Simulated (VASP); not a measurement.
# LiAl3O (P-3m1) in VASP: a series of runs

The runs below take LiAl3O through relaxation of shape and atoms at fixed volume, relaxation of cell and atoms, with PBE.

Program: VASP 6.6.1. These are calculated values, not measurements. Logs are shortened: lines on timing, memory, paths and dates and some standing lists are left out, and cuts for length are marked.

## 1. The cell of the first run

It takes space group P-3m1 (No. 164, trigonal). Conventional cell: a = 2.766 Å, b = 2.766 Å, c = 18.272 Å, α = 90.00°, β = 90.00°, γ = 120.00°. Within 2.9 Å of Li (site symmetry 3m) lie 3 O at 2.06 Å and 6 Li at 2.77 Å and 6 Al at 2.78 to 2.82 Å. Al (site symmetry -3m) has 6 O at 1.89 Å within 2.5 Å. Within 3.6 Å of Al (site symmetry 3m) lie 9 Al at 2.76 to 2.77 Å and 3 Li at 2.78 Å. Within 3.6 Å of Al (site symmetry 3m) lie 12 Al at 2.76 to 2.78 Å. Al (site symmetry -3m) has 12 Al at 2.77 to 2.78 Å within 3.6 Å. Within 2.6 Å of O (site symmetry 3m) lie 3 Al at 1.89 Å and 3 Li at 2.06 Å and 3 O at 2.58 Å.

## 2. Relaxation of shape and atoms at fixed volume, PBE (12.11 Å³/atom)

Input file INCAR:

```
  PREC = Accurate
  ENCUT = 600
  EDIFF = 1E-7
  ISMEAR = 0
  SIGMA = 0.1
  LREAL = F
  LASPH = T
  NELM = 60
  ALGO = Normal
  ISIF = 4
  LWAVE = F
  LCHARG = F
  GGA = PE
  IBRION = 2
  NSW = 50
  EDIFFG = -0.01
```

Input file KPOINTS:

```
Automatic mesh
0
Gamma
  12 12 2
```

Input file POSCAR:

```
LiAl3O
1.0
    2.7663257457      0.0000000000      0.0000000000
   -1.3831628729      2.3957083709      0.0000000000
    0.0000000000      0.0000000000     18.2719225607
Li Al O
2 6 2
Direct
    0.6666666667      0.3333333333      0.1271006089
    0.3333333333      0.6666666667      0.8728993911
    0.0000000000      0.0000000000      0.0000000000
    0.0000000000      0.0000000000      0.7481289197
    0.6666666667      0.3333333333      0.6247447421
    0.0000000000      0.0000000000      0.2518710803
    0.3333333333      0.6666666667      0.3752552579
    0.0000000000      0.0000000000      0.5000000000
    0.3333333333      0.6666666667      0.0555493395
    0.6666666667      0.3333333333      0.9444506605
```

Potentials or basis: VASP PAW PBE potentials, release 64 (Li_sv, Al, O).

Run with:

```console
cat potpaw_PBE.64/Li_sv/POTCAR potpaw_PBE.64/Al/POTCAR potpaw_PBE.64/O/POTCAR > POTCAR
mpirun -np 1 vasp_std > vasp.out
```

OUTCAR:

```text
PREC = Accurate
   ENCUT = 600
   EDIFF = 1E-7
   ISMEAR = 0
   LREAL = F
   LASPH = T
   NELM = 60
   ISIF = 4
   GGA = PE
   IBRION = 2
   NSW = 50
   EDIFFG = -0.01

 ion  position               nearest neighbor table
   1  0.667  0.333  0.127-   9 2.06   9 2.06   9 2.06   6 2.78   6 2.78   6 2.78   3 2.82   3 2.82
                             3 2.82
   2  0.333  0.667  0.873-  10 2.06  10 2.06  10 2.06   4 2.78   4 2.78   4 2.78   3 2.82   3 2.82
                             3 2.82
   3  0.000  0.000  0.000-   9 1.89  10 1.89  10 1.89   9 1.89  10 1.89   9 1.89   1 2.82   2 2.82
                             2 2.82   1 2.82   1 2.82   2 2.82
   4  0.000  0.000  0.748-   5 2.76   5 2.76   5 2.76   2 2.78   2 2.78   2 2.78
   5  0.667  0.333  0.625-   4 2.76   4 2.76   4 2.76   8 2.78   8 2.78   8 2.78
   6  0.000  0.000  0.252-   7 2.76   7 2.76   7 2.76   1 2.78   1 2.78   1 2.78
   7  0.333  0.667  0.375-   6 2.76   6 2.76   6 2.76   8 2.78   8 2.78   8 2.78
   8  0.000  0.000  0.500-   5 2.78   7 2.78   5 2.78   7 2.78   5 2.78   7 2.78
   9  0.333  0.667  0.056-   3 1.89   3 1.89   3 1.89   1 2.06   1 2.06   1 2.06
  10  0.667  0.333  0.944-   3 1.89   3 1.89   3 1.89   2 2.06   2 2.06   2 2.06

  LATTYP: Found a hexagonal cell.
 ALAT       =     2.7663257457
 C/A-ratio  =     6.6051232719

  Lattice vectors:

 A1 = (   2.7663257457,   0.0000000000,   0.0000000000)
 A2 = (  -1.3831628729,   2.3957083709,   0.0000000000)
 A3 = (   0.0000000000,   0.0000000000,  18.2719225607)

Analysis of symmetry for initial positions (statically):
=====================================================================
 Subroutine PRICEL returns:
 Original cell was already a primitive cell.

 Routine SETGRP: Setting up the symmetry group for a
 hexagonal supercell.

 Subroutine GETGRP returns: Found 12 space group operations
 (whereof 12 operations were pure point group operations)
 out of a pool of 24 trial point group operations.

The static configuration has the point symmetry D_3d.

Analysis of symmetry for dynamics (positions and initial velocities):
=====================================================================
 Subroutine PRICEL returns:
 Original cell was already a primitive cell.

 Routine SETGRP: Setting up the symmetry group for a
 hexagonal supercell.

 Subroutine GETGRP returns: Found 12 space group operations
 (whereof 12 operations were pure point group operations)
 out of a pool of 24 trial point group operations.

The dynamic configuration has the point symmetry D_3d.
[... 118 lines left out ...]
   NSW    =     50    number of steps for IOM
   IBRION =      2    ionic relax: 0-MD 1-quasi-New 2-CG
   NFREE  =      1    steps in history (QN), initial steepest desc. (CG)
   ISIF   =      4    stress and relaxation
   ISYM   =      2    0-nonsym 1-usesym 2-fastsym
   POTIM  = 0.5000    time-step for ionic-motion
   TEBEG  =    0.0;   TEEND  =   0.0 temperature during run
   PSTRESS=    0.0 pullay stress
   NELECT =      36.0000    total number of electrons
   NUPDOWN=      -1.0000    fix difference up-down
   EMIN   =  10.00;   EMAX   =-10.00  energy-range for DOS
   EFERMI =   0.00;   METHOD = LEGACY
   ISMEAR =     0;   SIGMA  =   0.10  broadening in eV -4-tet -1-fermi 0-gaus
   EFERMI_NEDOS =   21; number of points for ismear=-14 and -15
   IALGO  =     38    algorithm
   IMIX   =      4    mixing-type and parameters
     AMIX     =   0.40;   BMIX     =  1.00
     AMIX_MAG =   1.60;   BMIX_MAG =  1.00
  volume/ion in A,a.u.               =      12.11        81.72
  Fermi-wavevector in a.u.,A,eV,Ry     =   1.092618  2.064749 16.242837  1.193815
  Thomas-Fermi vector in A             =   2.228887
   LORBIT       =      0    0 simple, 1 ext, 2 COOP (PROOUT), +10 PAW based schemes
   GGA     = PE    functional components
   LHFCALC =     F    Hartree Fock is set to
   AEXX    =    0.0000 exact exchange contribution
   IVDW    =     0    specifies the selected vdW correction
   LEPSILON=     F    determine dielectric tensor
   LRPA    =     F    only Hartree local field effects (RPA)
 conjugate gradient relaxation of ions
 non-spin polarized calculation
 Gauss-broadening in eV      SIGMA  =   0.10
  energy-cutoff  :      600.00
  volume of cell :      121.09
 maximum number of plane-waves:      4129
 NGX is ok and might be reduce to    24
   NGX = 11   NGY = 11   NGZ = 73

--------------------------------------- Ionic step        1  -------------------------------------------

 number of electron      36.0000012 magnetization

 Free energy of the ion-electron system (eV)
  ---------------------------------------------------
  ext. energy  EPLUGINS =         0.00000000
  ---------------------------------------------------
  free energy    TOTEN  =       -46.52459862 eV

  energy without entropy =      -46.50379952  energy(sigma->0) =      -46.51419907

------------------------ aborting loop because EDIFF is reached ----------------------------------------

  FORCE on cell =-STRESS in cart. coord.  units (eV):
  Direction    XX          YY          ZZ          XY          YZ          ZX
  --------------------------------------------------------------------------------------
  -------------------------------------------------------------------------------------
  Total        7.2397082      7.2397082      7.1334432     -0.0000000      0.0000000      0.0000000
  in kB       95.7877850     95.7877850     94.3818042     -0.0000000      0.0000000      0.0000000
  external PRESSURE =      95.3191248 kB  Pullay stress =       0.0000000 kB
[... 251 lines left out ...]
--------------------------------------- Ionic step        7  -------------------------------------------

 number of electron      36.0000003 magnetization

 Free energy of the ion-electron system (eV)
  ---------------------------------------------------
  ext. energy  EPLUGINS =         0.00000000
  ---------------------------------------------------
  free energy    TOTEN  =       -46.52962964 eV

  energy without entropy =      -46.50848553  energy(sigma->0) =      -46.51905758

 E-fermi :   8.2667     XC(G=0): -10.4527

 val. band max:        8.2542356030   @ k =   0.2500   0.2500   0.5000
 cond. band min:       8.2731353681   @ k =   0.3333   0.1667   0.0000
 fundamental gap:      0.0188997651
 Fermi energy:         8.2667259938

 k-point     1 :       0.0000    0.0000    0.0000
  band No.  band energies     occupation
      1     -38.5034      2.00000
      2     -38.5033      2.00000
      3     -15.1848      2.00000
      4     -13.2234      2.00000
      5      -3.1717      2.00000
      6      -2.5193      2.00000
[... 637 lines left out ...]
     23      12.3402      0.00000
     24      13.1416      0.00000

 [... further k-points ...]
[... 5 lines left out ...]
  --------------------------------------------------------------------------------------
  -------------------------------------------------------------------------------------
  Total        6.8790886      6.8790886      6.9049443     -0.0000000      0.0000000      0.0000000
  in kB       91.0164663     91.0164663     91.3585607     -0.0000000      0.0000000      0.0000000
  external PRESSURE =      91.1304978 kB  Pullay stress =       0.0000000 kB
[... 25 lines left out ...]
  FREE ENERGIE OF THE ION-ELECTRON SYSTEM (eV)
  ---------------------------------------------------
  free  energy   TOTEN  =       -46.5296296380 eV

  energy  without entropy=      -46.5084855274  energy(sigma->0) =      -46.51905758

 reached required accuracy - stopping structural energy minimisation
```

OSZICAR:

```text
N       E                     dE             d eps       ncg     rms          rms(c)
DAV:   1     0.193217455558E+03    0.19322E+03   -0.16711E+04  1824   0.154E+03
DAV:   2    -0.257319105192E+02   -0.21895E+03   -0.20921E+03  2272   0.305E+02
DAV:   3    -0.476556860480E+02   -0.21924E+02   -0.21735E+02  2856   0.835E+01
DAV:   4    -0.492593810121E+02   -0.16037E+01   -0.16001E+01  2808   0.181E+01
[... 62 lines left out ...]
DAV:   2    -0.465296345969E+02   -0.60227E-05   -0.13912E-04  2224   0.654E-02    0.106E-02
DAV:   3    -0.465296316781E+02    0.29187E-05   -0.50614E-05  2520   0.256E-02    0.714E-03
DAV:   4    -0.465296298995E+02    0.17787E-05   -0.51528E-06  2208   0.124E-02    0.252E-03
DAV:   5    -0.465296296583E+02    0.24120E-06   -0.67300E-07  2304   0.503E-03    0.792E-04
DAV:   6    -0.465296296380E+02    0.20294E-07   -0.68087E-08  1200   0.153E-03
   7 F= -.46529630E+02 E0= -.46519058E+02  d E =-.332956E-04
```

It took 7 min on 1 thread of AMD EPYC 9R45 (Zen 5), shared host; peak memory 0.32 GiB.

Results:

| Quantity | Value |
| --- | --- |
| Free energy | -46.5296 eV |
| Energy gained by relaxing | 0.5 meV/atom |
| Ionic steps | 7 |
| Pressure after relaxing | 9.1 GPa |
| Largest force after relaxing | 0.008 eV/Å |
| Band gap on the k mesh | zero (bands 18 and 19 overlap by 2.57 eV) |

Forces in eV/Å, atoms in the order of the input:
```
Li   0.000  0.000  0.004
Li   0.000  0.000 -0.004
Al   0.000  0.000  0.000
Al   0.000  0.000  0.002
Al   0.000  0.000  0.008
Al   0.000  0.000 -0.002
Al   0.000  0.000 -0.008
Al   0.000  0.000  0.000
O    0.000  0.000  0.000
O    0.000  0.000  0.000
```

The path:
| step | energy change (eV) | largest force (eV/Å) | pressure (GPa) | volume (Å³) |
| --- | --- | --- | --- | --- |
| 1 | 0.0000 | 0.3001 | 9.53 | 121.09 |
| 2 | -0.0043 | 0.0605 | 9.14 | 121.09 |
| 3 | -0.0043 | 0.0581 | 9.17 | 121.09 |
| 4 | -0.0049 | 0.0301 | 9.14 | 121.09 |
| 5 | -0.0050 | 0.0119 | 9.12 | 121.09 |
| 6 | -0.0050 | 0.0115 | 9.12 | 121.09 |
| 7 | -0.0050 | 0.0085 | 9.11 | 121.09 |

Final structure:
```
Li Al O
1.0
     2.76861    0.00000    0.00000
    -1.38431    2.39769    0.00000
     0.00000    0.00000   18.24176
Li Al O
2 6 2
Direct
  0.66667 0.33333 0.12748
  0.33333 0.66667 0.87252
  0.00000 0.00000 0.00000
  0.00000 0.00000 0.74856
  0.66667 0.33333 0.62469
  0.00000 0.00000 0.25144
  0.33333 0.66667 0.37531
  0.00000 0.00000 0.50000
  0.33333 0.66667 0.05631
  0.66667 0.33333 0.94369
```

Caveat: the cutoff is under 1.25 times the usual one of these potentials, so pressure, stress and relaxed cells hold a basis-set (Pulay) error.

## 3. Relaxation of cell and atoms, PBE

This run uses another cell than the first one, of 13.31 Å³/atom.

Input file INCAR:

```
ALGO = Normal
EDIFF = 1E-6
EDIFFG = -0.01
ENCUT = 600
GGA = PE
IBRION = 2
ISIF = 3
ISMEAR = 0
LASPH = T
LCHARG = F
LREAL = F
LWAVE = F
NELM = 60
NSW = 100
PREC = Accurate
SIGMA = 0.1
```

Input file KPOINTS:

```
k-points
0
Gamma
  12 12 2
```

Input file POSCAR:

```
LiAl3O
1.0
    2.8499748881      0.0000000000      0.0000000000
   -1.4249874440      2.4681506532      0.0000000000
    0.0000000000      0.0000000000     18.9270714432
Li Al O
2 6 2
Direct
    0.6666666667      0.3333333333      0.1254146931
    0.3333333333      0.6666666667      0.8745853069
    0.0000000000      0.0000000000      0.0000000000
    0.0000000000      0.0000000000      0.7483213285
    0.6666666667      0.3333333333      0.6268813446
    0.0000000000      0.0000000000      0.2516786715
    0.3333333333      0.6666666667      0.3731186554
    0.0000000000      0.0000000000      0.5000000000
    0.3333333333      0.6666666667      0.0538202157
    0.6666666667      0.3333333333      0.9461797843
```

Potentials or basis: VASP PAW PBE potentials, release 64 (Li_sv, Al, O).

Run with:

```console
cat potpaw_PBE.64/Li_sv/POTCAR potpaw_PBE.64/Al/POTCAR potpaw_PBE.64/O/POTCAR > POTCAR
mpirun -np 1 vasp_std > vasp.out
```

OUTCAR:

```text
EDIFF = 1E-6
   EDIFFG = -0.01
   ENCUT = 600
   GGA = PE
   IBRION = 2
   ISIF = 3
   ISMEAR = 0
   LASPH = T
   LREAL = F
   NELM = 60
   NSW = 100
   PREC = Accurate

 ion  position               nearest neighbor table
   1  0.667  0.333  0.125-   9 2.13   9 2.13   9 2.13   3 2.89   3 2.89   3 2.89   6 2.90   6 2.90
                             6 2.90
   2  0.333  0.667  0.875-  10 2.13  10 2.13  10 2.13   3 2.89   3 2.89   3 2.89   4 2.90   4 2.90
                             4 2.90
   3  0.000  0.000  0.000-   9 1.94  10 1.94   9 1.94  10 1.94  10 1.94   9 1.94   1 2.89   2 2.89
                             2 2.89   1 2.89   2 2.89   1 2.89
   4  0.000  0.000  0.748-   5 2.83   5 2.83   5 2.83   2 2.90   2 2.90   2 2.90
   5  0.667  0.333  0.627-   4 2.83   4 2.83   4 2.83   8 2.91   8 2.91   8 2.91
   6  0.000  0.000  0.252-   7 2.83   7 2.83   7 2.83   1 2.90   1 2.90   1 2.90
   7  0.333  0.667  0.373-   6 2.83   6 2.83   6 2.83   8 2.91   8 2.91   8 2.91
   8  0.000  0.000  0.500-   5 2.91   7 2.91   7 2.91   5 2.91   5 2.91   7 2.91
   9  0.333  0.667  0.054-   3 1.94   3 1.94   3 1.94   1 2.13   1 2.13   1 2.13
  10  0.667  0.333  0.946-   3 1.94   3 1.94   3 1.94   2 2.13   2 2.13   2 2.13

  LATTYP: Found a hexagonal cell.
 ALAT       =     2.8499748881
 C/A-ratio  =     6.6411362157

  Lattice vectors:

 A1 = (   2.8499748881,   0.0000000000,   0.0000000000)
 A2 = (  -1.4249874440,   2.4681506532,   0.0000000000)
 A3 = (   0.0000000000,   0.0000000000,  18.9270714432)

Analysis of symmetry for initial positions (statically):
[... 197 lines left out ...]
  --------------------------------------------------------------------------------------
  -------------------------------------------------------------------------------------
  Total       -0.0745437     -0.0745437     -0.1161223     -0.0000000     -0.0000000      0.0000000
  in kB       -0.8970678     -0.8970678     -1.3974300     -0.0000000     -0.0000000      0.0000000
  external PRESSURE =      -1.0638552 kB  Pullay stress =       0.0000000 kB
[... 339 lines left out ...]
--------------------------------------- Ionic step        9  -------------------------------------------

 number of electron      35.9999988 magnetization

 Free energy of the ion-electron system (eV)
  ---------------------------------------------------
  ext. energy  EPLUGINS =         0.00000000
  ---------------------------------------------------
  free energy    TOTEN  =       -46.84955400 eV

  energy without entropy =      -46.82907863  energy(sigma->0) =      -46.83931632

 E-fermi :   7.3575     XC(G=0): -10.0834

 val. band max:        7.3482206679   @ k =   0.2500   0.2500   0.5000
 cond. band min:       7.3605129019   @ k =   0.3333   0.3333   0.0000
 fundamental gap:      0.0122922340
 Fermi energy:         7.3574821329

 k-point     1 :       0.0000    0.0000    0.0000
  band No.  band energies     occupation
      1     -39.5920      2.00000
      2     -39.5920      2.00000
      3     -15.4763      2.00000
      4     -13.6238      2.00000
      5      -3.5071      2.00000
      6      -2.9069      2.00000
[... 637 lines left out ...]
     23      11.1736      0.00000
     24      11.8311      0.00000

 [... further k-points ...]
[... 5 lines left out ...]
  --------------------------------------------------------------------------------------
  -------------------------------------------------------------------------------------
  Total        0.0312965      0.0312965     -0.0846127      0.0000000     -0.0000000     -0.0000000
  in kB        0.3775088      0.3775088     -1.0206255      0.0000000     -0.0000000     -0.0000000
  external PRESSURE =      -0.0885360 kB  Pullay stress =       0.0000000 kB
[... 25 lines left out ...]
  FREE ENERGIE OF THE ION-ELECTRON SYSTEM (eV)
  ---------------------------------------------------
  free  energy   TOTEN  =       -46.8495540018 eV

  energy  without entropy=      -46.8290786288  energy(sigma->0) =      -46.83931632

 reached required accuracy - stopping structural energy minimisation
```

CONTCAR:

```text
LiAl3O
   1.00000000000000
     2.8481677939089511   -0.0000000000000375   -0.0000000000000000
    -1.4240838969045402    2.4665856637236208   -0.0000000000000000
     0.0000000000000000   -0.0000000000000000   18.9067910886266120
  Li              Al              O
     2     6     2
Direct
     0.6666666667000030    0.3333333332999970    0.1263147140234752
     0.3333333332999970    0.6666666667000030    0.8736852859765247
     0.0000000000000000    1.0000000000000000    0.0000000000000000
     0.0000000000000000    0.0000000000000000    0.7470728440452036
     0.6666666667000030    0.3333333332999970    0.6244977653144292
     0.0000000000000000    0.0000000000000000    0.2529271559547965
     0.3333333332999970    0.6666666667000030    0.3755022346855709
     0.0000000000000000    1.0000000000000000    0.5000000000000000
     0.3333333332999970    0.6666666667000030    0.0540936084570858
     0.6666666667000030    0.3333333332999970    0.9459063915429141

  0.00000000E+00  0.00000000E+00  0.00000000E+00
  0.00000000E+00  0.00000000E+00  0.00000000E+00
  0.00000000E+00  0.00000000E+00  0.00000000E+00
  0.00000000E+00  0.00000000E+00  0.00000000E+00
  0.00000000E+00  0.00000000E+00  0.00000000E+00
  0.00000000E+00  0.00000000E+00  0.00000000E+00
  0.00000000E+00  0.00000000E+00  0.00000000E+00
  0.00000000E+00  0.00000000E+00  0.00000000E+00
  0.00000000E+00  0.00000000E+00  0.00000000E+00
  0.00000000E+00  0.00000000E+00  0.00000000E+00
```

It took 7.7 min on 1 thread of AMD EPYC 9R45 (Zen 5), shared host; peak memory 0.34 GiB.

Results:

```yaml
Free_energy: -46.8496 eV
Relaxed_volume: 13.28 Å³/atom
Relaxed_cell: a = 2.848 Å, b = 2.848 Å, c = 18.907 Å, α = 90.00°, β = 90.00°, γ = 120.00°
Space_group_after_relaxing_to_0.1_Å: P-3m1 (No. 164)
Energy_gained_by_relaxing: 0.6 meV/atom
Ionic_steps: 9
Pressure_after_relaxing: 0.0 GPa
Largest_force_after_relaxing: 0.010 eV/Å
Band_gap_on_the_k_mesh: zero (bands 18 and 19 overlap by 2.49 eV)
```

Forces in eV/Å, atoms in the order of the input:
```
Li   0.000  0.000  0.006
Li   0.000  0.000 -0.006
Al   0.000  0.000  0.000
Al   0.000  0.000 -0.006
Al   0.000  0.000  0.010
Al   0.000  0.000  0.006
Al   0.000  0.000 -0.010
Al   0.000  0.000  0.000
O    0.000  0.000  0.006
O    0.000  0.000 -0.006
```

Stress tensor (GPa, compression positive):
```
 0.04  0.00  0.00
 0.00  0.04  0.00
 0.00  0.00 -0.10
```

The path:
```
step  energy change (eV)  largest force (eV/Å)  pressure (GPa)  volume (Å³)
   1              0.0000                0.1036           -0.11       133.14
   2             -0.0014                0.0865           -0.05       132.97
   3             -0.0033                0.0616            0.11       132.46
   4             -0.0042                0.0544            0.07       132.60
   5             -0.0043                0.0582            0.05       132.67
   6             -0.0050                0.0447           -0.11       132.90
   7             -0.0052                0.0341           -0.23       133.09
   8             -0.0056                0.0111           -0.05       132.87
   9             -0.0056                0.0097           -0.01       132.82
```

Final structure:
```yaml
crystal:
  lattice:
    - [2.84817, 0.00000, 0.00000]
    - [-1.42408, 2.46659, 0.00000]
    - [0.00000, 0.00000, 18.90679]
  atoms:
    - { symbol: Li, position: [0.66667, 0.33333, 0.12631] }
    - { symbol: Li, position: [0.33333, 0.66667, 0.87369] }
    - { symbol: Al, position: [0.00000, 0.00000, 0.00000] }
    - { symbol: Al, position: [0.00000, 0.00000, 0.74707] }
    - { symbol: Al, position: [0.66667, 0.33333, 0.62450] }
    - { symbol: Al, position: [0.00000, 0.00000, 0.25293] }
    - { symbol: Al, position: [0.33333, 0.66667, 0.37550] }
    - { symbol: Al, position: [0.00000, 0.00000, 0.50000] }
    - { symbol: O, position: [0.33333, 0.66667, 0.05409] }
    - { symbol: O, position: [0.66667, 0.33333, 0.94591] }
```

Caveat: the cutoff is under 1.25 times the usual one of these potentials, so pressure, stress and relaxed cells hold a basis-set (Pulay) error.
